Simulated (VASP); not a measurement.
# SbMo3 (P6_3/mmc) in VASP: further runs

Runs on SbMo3. Level: PBE. Tasks: single point.

All numbers are computed with VASP 6.6.1; they aren't measurements. Logs are shortened: lines on timing, memory, paths and dates and some standing lists are left out, and cuts for length are marked.

### 1 The cell of the first run

It takes space group P6_3/mmc (No. 194, hexagonal). Conventional cell: a = 5.672 Å, b = 5.672 Å, c = 4.845 Å, α = 90.00°, β = 90.00°, γ = 120.00°. Sb (site symmetry -6m2) has 12 Mo at 2.84 to 2.95 Å within 3.7 Å. Mo (site symmetry mm2) has 8 Mo at 2.76 to 2.91 Å and 4 Sb at 2.84 to 2.95 Å within 3.6 Å.

### 2 Single point, PBE

File INCAR:

```
PREC = Accurate
ENCUT = 520
EDIFF = 1E-7
ISMEAR = 0
SIGMA = 0.1
LREAL = F
LASPH = T
NELM = 100
ALGO = Fast
ISIF = 2
LWAVE = F
LCHARG = F
GGA = PE
NBANDS = 57
```

File KPOINTS:

```
regular mesh
0
Gamma
  3 3 4
```

File POSCAR:

```
SbMo3
1.0
    5.6715163287      0.0000000000      0.0000000000
   -2.8357581644      4.9116772187      0.0000000000
    0.0000000000      0.0000000000      4.8447034247
Sb Mo
2 6
Direct
    0.3333333333      0.6666666667      0.2500000000
    0.6666666667      0.3333333333      0.7500000000
    0.8375041188      0.6750082377      0.2500000000
    0.1624958812      0.8375041188      0.7500000000
    0.3249917623      0.1624958812      0.2500000000
    0.1624958812      0.3249917623      0.7500000000
    0.8375041188      0.1624958812      0.2500000000
    0.6750082377      0.8375041188      0.7500000000
```

Potentials or basis: VASP PAW PBE potentials, release 64 (Sb, Mo_sv).

The run is started by

```console
cat potpaw_PBE.64/Sb/POTCAR potpaw_PBE.64/Mo_sv/POTCAR > POTCAR
mpirun -np 1 vasp_std > vasp.out
```

OUTCAR:

```text
PREC = Accurate
   ENCUT = 520
   EDIFF = 1E-7
   ISMEAR = 0
   LREAL = F
   LASPH = T
   NELM = 100
   ISIF = 2
   GGA = PE

 ion  position               nearest neighbor table
   1  0.333  0.667  0.250-   3 2.84   3 2.84   7 2.84   7 2.84   5 2.84   5 2.84   4 2.95   4 2.95
                             8 2.95   8 2.95   6 2.95   6 2.95
   2  0.667  0.333  0.750-   6 2.84   6 2.84   4 2.84   4 2.84   8 2.84   8 2.84   7 2.95   7 2.95
                             5 2.95   5 2.95   3 2.95   3 2.95
   3  0.838  0.675  0.250-   5 2.76   7 2.76   1 2.84   1 2.84   8 2.90   8 2.90   4 2.90   4 2.90
                             5 2.91   7 2.91   2 2.95   2 2.95
   4  0.162  0.838  0.750-   8 2.76   6 2.76   2 2.84   2 2.84   3 2.90   3 2.90   5 2.90   5 2.90
                             8 2.91   6 2.91   1 2.95   1 2.95
   5  0.325  0.162  0.250-   7 2.76   3 2.76   1 2.84   1 2.84   6 2.90   6 2.90   4 2.90   4 2.90
                             7 2.91   3 2.91   2 2.95   2 2.95
   6  0.162  0.325  0.750-   8 2.76   4 2.76   2 2.84   2 2.84   5 2.90   5 2.90   7 2.90   7 2.90
                             8 2.91   4 2.91   1 2.95   1 2.95
   7  0.838  0.162  0.250-   5 2.76   3 2.76   1 2.84   1 2.84   6 2.90   6 2.90   8 2.90   8 2.90
                             5 2.91   3 2.91   2 2.95   2 2.95
   8  0.675  0.838  0.750-   4 2.76   6 2.76   2 2.84   2 2.84   3 2.90   3 2.90   7 2.90   7 2.90
                             4 2.91   6 2.91   1 2.95   1 2.95

  LATTYP: Found a hexagonal cell.
 ALAT       =     5.6715163287
 C/A-ratio  =     0.8542166052

  Lattice vectors:

 A1 = (   5.6715163287,   0.0000000000,   0.0000000000)
 A2 = (  -2.8357581644,   4.9116772187,   0.0000000000)
 A3 = (   0.0000000000,   0.0000000000,   4.8447034247)

Analysis of symmetry for initial positions (statically):
=====================================================================
 Subroutine PRICEL returns:
 Original cell was already a primitive cell.

 Routine SETGRP: Setting up the symmetry group for a
 hexagonal supercell.

 Subroutine GETGRP returns: Found 24 space group operations
 (whereof 12 operations were pure point group operations)
 out of a pool of 24 trial point group operations.

The static configuration has the point symmetry D_3d.
 The point group associated with its full space group is D_6h.

Analysis of symmetry for dynamics (positions and initial velocities):
=====================================================================
 Subroutine PRICEL returns:
 Original cell was already a primitive cell.

 Routine SETGRP: Setting up the symmetry group for a
 hexagonal supercell.

 Subroutine GETGRP returns: Found 24 space group operations
 (whereof 12 operations were pure point group operations)
 out of a pool of 24 trial point group operations.

The dynamic configuration has the point symmetry D_3d.
 The point group associated with its full space group is D_6h.

 Subroutine INISYM returns: Found 24 space group operations
 (whereof 12 operations are pure point group operations),
 and found     1 'primitive' translations

----------------------------------------------------------------------------------------

                                     Primitive cell

  volume of cell :     134.9572

  direct lattice vectors                    reciprocal lattice vectors
     5.671516329  0.000000000  0.000000000     0.176319690  0.101798220  0.000000000
    -2.835758164  4.911677219  0.000000000     0.000000000  0.203596441  0.000000000
     0.000000000  0.000000000  4.844703425     0.000000000  0.000000000  0.206410984

  length of vectors
     5.671516329  5.671516329  4.844703425     0.203596441  0.203596441  0.206410984

  position of ions in fractional coordinates (direct lattice)
     0.333333333  0.666666667  0.250000000
     0.666666667  0.333333333  0.750000000
     0.837504119  0.675008238  0.250000000
     0.162495881  0.837504119  0.750000000
     0.324991762  0.162495881  0.250000000
     0.162495881  0.324991762  0.750000000
     0.837504119  0.162495881  0.250000000
     0.675008238  0.837504119  0.750000000

  ion indices of the primitive-cell ions
   primitive index   ion index
                 1           1
                 2           2
                 3           3
                 4           4
                 5           5
                 6           6
                 7           7
                 8           8

----------------------------------------------------------------------------------------

 KPOINTS: regular mesh

Automatic generation of k-mesh.
 Grid dimensions read from file:
 generate k-points for:    3    3    4

 Generating k-lattice:

  Cartesian coordinates                     Fractional coordinates (reciprocal lattice)
     0.058773230  0.033932740  0.000000000     0.333333333  0.000000000  0.000000000
     0.000000000  0.067865480  0.000000000     0.000000000  0.333333333  0.000000000
     0.000000000  0.000000000  0.051602746     0.000000000  0.000000000  0.250000000

  Length of vectors
     0.067865480  0.067865480  0.051602746

  Shift w.r.t. Gamma in fractional coordinates (k-lattice)
     0.000000000  0.000000000  0.000000000

 Subroutine IBZKPT returns following result:
 ===========================================

 Found      9 irreducible k-points:

 Following reciprocal coordinates:
            Coordinates               Weight
  0.000000  0.000000  0.000000      1.000000
  0.333333 -0.000000  0.000000      6.000000
  0.333333  0.333333  0.000000      2.000000
  0.000000  0.000000  0.250000      2.000000
  0.333333 -0.000000  0.250000     12.000000
  0.333333  0.333333  0.250000      4.000000
  0.000000  0.000000  0.500000      1.000000
  0.333333 -0.000000  0.500000      6.000000
  0.333333  0.333333  0.500000      2.000000
   k-points           NKPTS =      9   k-points in BZ     NKDIM =      9   number of bands    NBANDS=     57
   number of dos      NEDOS =    301   number of ions     NIONS =      8
   total plane-waves  NPLWV =  63504
   dimension x,y,z NGX =    42 NGY =   42 NGZ =   36
   dimension x,y,z NGXF=    84 NGYF=   84 NGZF=   72
   ions per type =               2   6
   NGX,Y,Z   is equivalent  to a cutoff of  12.31, 12.31, 12.35 a.u.
   NGXF,Y,Z  is equivalent  to a cutoff of  24.62, 24.62, 24.71 a.u.
 SYSTEM =  unknown system
   PREC   = accura    normal or accurate (medium, high low for compatibility)
   ISTART =      0    job   : 0-new  1-cont  2-samecut
   ICHARG =      2    charge: 1-file 2-atom 10-const
   ISPIN  =      1    spin polarized calculation?
   LNONCOLLINEAR =      F non collinear calculations
   LSORBIT =      F    spin-orbit coupling
   LASPH  =      T    aspherical Exc in radial PAW
   ENCUT  =  520.0 eV  38.22 Ry    6.18 a.u.  10.55 10.55  9.01*2*pi/ulx,y,z
   NELM   =    100;   NELMIN=  2; NELMDL= -5     # of ELM steps
   EDIFF  = 0.1E-06   stopping-criterion for ELM
   LREAL  =      F    real-space projection
   EDIFFG = 0.1E-05   stopping-criterion for IOM
   NSW    =      0    number of steps for IOM
   IBRION =     -1    ionic relax: 0-MD 1-quasi-New 2-CG
   NFREE  =      0    steps in history (QN), initial steepest desc. (CG)
   ISIF   =      2    stress and relaxation
   ISYM   =      2    0-nonsym 1-usesym 2-fastsym
   POTIM  = 0.5000    time-step for ionic-motion
   TEBEG  =    0.0;   TEEND  =   0.0 temperature during run
   PSTRESS=    0.0 pullay stress
   NELECT =      94.0000    total number of electrons
   NUPDOWN=      -1.0000    fix difference up-down
   EMIN   =  10.00;   EMAX   =-10.00  energy-range for DOS
   EFERMI =   0.00;   METHOD = LEGACY
   ISMEAR =     0;   SIGMA  =   0.10  broadening in eV -4-tet -1-fermi 0-gaus
   EFERMI_NEDOS =   21; number of points for ismear=-14 and -15
   IALGO  =     68    algorithm
   IMIX   =      4    mixing-type and parameters
     AMIX     =   0.40;   BMIX     =  1.00
     AMIX_MAG =   1.60;   BMIX_MAG =  1.00
  volume/ion in A,a.u.               =      16.87       113.84
  Fermi-wavevector in a.u.,A,eV,Ry     =   1.451171  2.742316 28.652488  2.105898
  Thomas-Fermi vector in A             =   2.568699
   LORBIT       =      0    0 simple, 1 ext, 2 COOP (PROOUT), +10 PAW based schemes
   GGA     = PE    functional components
   LHFCALC =     F    Hartree Fock is set to
   AEXX    =    0.0000 exact exchange contribution
   IVDW    =     0    specifies the selected vdW correction
   LEPSILON=     F    determine dielectric tensor
   LRPA    =     F    only Hartree local field effects (RPA)
 non-spin polarized calculation
 RMM-DIIS sequential band-by-band and
 Gauss-broadening in eV      SIGMA  =   0.10
  energy-cutoff  :      520.00
  volume of cell :      134.96
 maximum number of plane-waves:      3678
 NGX is ok and might be reduce to    42

 number of electron      94.0000006 magnetization

 Free energy of the ion-electron system (eV)
  ---------------------------------------------------
  ext. energy  EPLUGINS =         0.00000000
  ---------------------------------------------------
  free energy    TOTEN  =       -71.79214884 eV

  energy without entropy =      -71.76645242  energy(sigma->0) =      -71.77930063

 E-fermi :  12.6941     XC(G=0): -12.7906

 val. band max:       12.6724067271   @ k =   0.3333  -0.0000   0.5000
 cond. band min:      12.8430604805   @ k =   0.3333  -0.0000   0.2500
 fundamental gap:      0.1706537535
 Fermi energy:        12.6940713868

 k-point     1 :       0.0000    0.0000    0.0000
  band No.  band energies     occupation
      1     -48.4563      2.00000
      2     -48.3428      2.00000
      3     -48.3127      2.00000
      4     -48.3127      2.00000
      5     -48.2580      2.00000
      6     -48.2580      2.00000
[... 49 lines left out ...]
     56      14.4852      0.00000
     57      14.4853      0.00000

 k-point     2 :       0.3333   -0.0000    0.0000
  band No.  band energies     occupation
      1     -48.4322      2.00000
      2     -48.3428      2.00000
      3     -48.3184      2.00000
      4     -48.3132      2.00000
      5     -48.2773      2.00000
      6     -48.2577      2.00000
[... 414 lines left out ...]
      1     -48.3583      2.00000
      2     -48.3583      2.00000
      3     -48.3275      2.00000
      4     -48.3275      2.00000
      5     -48.2855      2.00000
      6     -48.2855      2.00000
[... 49 lines left out ...]
     56      14.0930      0.00000
     57      14.4445      0.00000

------------------------ aborting loop because EDIFF is reached ----------------------------------------

  FORCE on cell =-STRESS in cart. coord.  units (eV):
  Direction    XX          YY          ZZ          XY          YZ          ZX
  --------------------------------------------------------------------------------------
  -------------------------------------------------------------------------------------
  Total        0.2187457      0.2187457      0.1593562     -0.0000000      0.0000000      0.0000000
  in kB        2.5968922      2.5968922      1.8918355     -0.0000000      0.0000000      0.0000000
  external PRESSURE =       2.3618733 kB  Pullay stress =       0.0000000 kB

 VOLUME and BASIS-vectors are now :
 -----------------------------------------------------------------------------
  energy-cutoff  :      520.00
  volume of cell :      134.96
      direct lattice vectors                 reciprocal lattice vectors
     5.671516329  0.000000000  0.000000000     0.176319690  0.101798220  0.000000000
    -2.835758164  4.911677219  0.000000000     0.000000000  0.203596441  0.000000000
     0.000000000  0.000000000  4.844703425     0.000000000  0.000000000  0.206410984

 POSITION                                       TOTAL-FORCE (eV/Angst)
 -----------------------------------------------------------------------------------
     -0.00000      3.27445      1.21118         0.000000      0.000000     -0.000000
      2.83576      1.63723      3.63353         0.000000     -0.000000     -0.000000
      2.83576      3.31542      1.21118         0.000000     -0.008990     -0.000000
     -1.45336      4.11355      3.63353         0.007786     -0.004495     -0.000000
      1.38240      0.79813      1.21118         0.007786      0.004495      0.000000
      0.00000      1.59625      3.63353        -0.000000      0.008990      0.000000
      4.28912      0.79813      1.21118        -0.007786      0.004495     -0.000000
      1.45336      4.11355      3.63353        -0.007786     -0.004495     -0.000000
 -----------------------------------------------------------------------------------
    total drift:                               -0.000001      0.000000      0.000000

  FREE ENERGIE OF THE ION-ELECTRON SYSTEM (eV)
  ---------------------------------------------------
  free  energy   TOTEN  =       -71.7921488356 eV

  energy  without entropy=      -71.7664524165  energy(sigma->0) =      -71.77930063
```

It took 58 s on 1 thread of Intel Xeon 6975P-C (Granite Rapids), shared host; peak memory 0.26 GiB.

Results:

```
Free energy            : -71.7921 eV
Pressure               : 0.2 GPa
Largest force          : 0.009 eV/Å
Band gap on the k mesh : zero (bands 47 and 48 overlap by 0.51 eV)
```

Forces in eV/Å, atoms in the order of the input:
```
Sb   0.000  0.000  0.000
Sb   0.000  0.000  0.000
Mo   0.000 -0.009  0.000
Mo   0.008 -0.004  0.000
Mo   0.008  0.004  0.000
Mo   0.000  0.009  0.000
Mo  -0.008  0.004  0.000
Mo  -0.008 -0.004  0.000
```

Caveat: the k points lie up to 0.43 Å⁻¹ apart, too coarse for converged energies and pressures of a metal; spin-orbit coupling is left out, which moves the levels of the heavy elements.

### 3 Single point, PBE

This run uses another cell than the first one, of 16.83 Å³/atom.

File INCAR:

```
SYSTEM = SbMo3
ALGO = Fast
EDIFF = 1E-7
ENCUT = 520
GGA = PE
ISIF = 2
ISMEAR = 0
LASPH = .True.
LCHARG = .False.
LREAL = .False.
LWAVE = .False.
NBANDS = 57
NELM = 80
PREC = Accurate
SIGMA = 0.1
```

File KPOINTS:

```
k-points
0
Gamma
  6 6 4
  0 0 0
```

File POSCAR:

```
SbMo3
1.0
    5.6522284500      0.0000000000      0.0000000000
   -2.8261142250      4.8949734256      0.0000000000
    0.0000000000      0.0000000000      4.8662611155
Sb Mo
2 6
Direct
    0.3333333333      0.6666666667      0.2500000000
    0.6666666667      0.3333333333      0.7500000000
    0.8361264627      0.6722529254      0.2500000000
    0.1638735373      0.8361264627      0.7500000000
    0.3277470746      0.1638735373      0.2500000000
    0.1638735373      0.3277470746      0.7500000000
    0.8361264627      0.1638735373      0.2500000000
    0.6722529254      0.8361264627      0.7500000000
```

Potentials or basis: VASP PAW PBE potentials, release 64 (Sb, Mo_sv).

The run is started by

```console
cat potpaw_PBE.64/Sb/POTCAR potpaw_PBE.64/Mo_sv/POTCAR > POTCAR
mpirun -np 1 vasp_std > vasp.out
```

Run time: 2.4 min. Hardware: 1 thread of Intel Xeon 6975P-C (Granite Rapids), shared host; peak memory 0.31 GiB.

It converged, with:

```
Free energy            : -71.8806 eV
Pressure               : 0.5 GPa
Largest force          : 0.030 eV/Å
Band gap on the k mesh : zero (bands 47 and 48 overlap by 0.83 eV)
```

Forces in eV/Å, atoms in the order of the input:
```
Sb   0.000  0.000  0.000
Sb   0.000  0.000  0.000
Mo   0.000  0.030  0.000
Mo  -0.026  0.015  0.000
Mo  -0.026 -0.015  0.000
Mo   0.000 -0.030  0.000
Mo   0.026 -0.015  0.000
Mo   0.026  0.015  0.000
```

Stress tensor (GPa, compression positive):
```
0.56 0.00 0.00
0.00 0.56 0.00
0.00 0.00 0.43
```

Levels at points of the mesh, in eV from the Fermi level:
| k point | band 44 | band 45 | band 46 | band 47 | band 48 | band 49 | band 50 | band 51 |
| --- | --- | --- | --- | --- | --- | --- | --- | --- |
| (0.00, 0.00, 0.00) | -1.28 | -1.20 | 0.33 | 0.33 | 0.65 | 0.65 | 0.76 | 1.05 |
| (0.50, 0.00, 0.00) | -0.93 | -0.72 | -0.70 | -0.63 | -0.26 | 0.42 | 0.54 | 0.66 |
| (0.00, 0.00, 0.50) | -2.30 | 0.17 | 0.17 | 0.17 | 0.17 | 0.45 | 0.45 | 0.48 |
| (0.50, 0.00, 0.50) | -1.49 | -0.50 | -0.50 | -0.12 | -0.12 | 0.23 | 0.23 | 0.35 |

Caveat: spin-orbit coupling is left out, which moves the levels of the heavy elements.

The gap in the log of VASP goes by the Fermi energy; the results here count the filled bands.